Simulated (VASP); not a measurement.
## MoSe: single point with PBE

Crystal: MoSe.

```
Mo Se
1.0
     0.00000    2.83929    2.83929
     2.83929    0.00000    2.83929
     2.83929    2.83929    0.00000
Mo Se
1 1
Direct
  0.00000 0.00000 0.00000
  0.25000 0.25000 0.25000
```

| Item | Value |
| --- | --- |
| Program | VASP 6.6.1 |
| Task | single point |
| Functional | PBE |
| Potentials or basis | VASP PAW PBE potentials, release 64 (Mo_sv, Se) |
| Cutoff | 520 eV |
| k mesh | 12 × 12 × 12 |
| Occupations | gaussian, width 0.1 eV |
| Spin | collinear spin |
| Starting moments | [0.5, 0.0] μB |
| Dipole correction | no |
| Further INCAR settings | ALGO = Normal; EDIFF = 1e-07; NBANDS = 21 |

```json
{"Pressure": "-1.4 GPa", "Net moment": "0.22 μB per cell", "Site moments": "Mo +0.20; Se -0.01 μB", "Valence electrons inside the program's atomic spheres": "Mo 12.45; Se 3.96"}
```

Levels at points of the mesh, in eV from the Fermi level:
Spin up:
| k point | band 7 | band 8 | band 9 | band 10 | band 11 | band 12 | band 13 | band 14 |
| --- | --- | --- | --- | --- | --- | --- | --- | --- |
| (0.00, 0.00, 0.00) | -4.84 | -4.84 | -0.61 | -0.61 | 1.24 | 4.18 | 4.18 | 4.18 |
| (0.50, 0.00, 0.00) | -4.47 | -4.47 | -0.28 | -0.28 | -0.06 | 2.22 | 2.22 | 3.81 |
| (0.50, 0.50, 0.00) | -3.79 | -3.79 | -1.44 | 0.02 | 0.15 | 0.70 | 0.70 | 5.85 |
Spin down:
```tsv
k point	band 7	band 8	band 9	band 10	band 11	band 12	band 13	band 14
(0.00, 0.00, 0.00)	-4.80	-4.80	-0.42	-0.42	1.27	4.23	4.23	4.23
(0.50, 0.00, 0.00)	-4.43	-4.43	-0.10	-0.10	0.03	2.29	2.29	3.85
(0.50, 0.50, 0.00)	-3.77	-3.77	-1.37	0.18	0.36	0.79	0.79	5.91
```

Run time: 2.7 min on 1 thread of Intel(R) Xeon(R) Platinum 8488C (Sapphire Rapids), with other jobs on the host, peak memory 0.26 GiB.

Caveat: a moment this small can come from the mesh or the smearing.
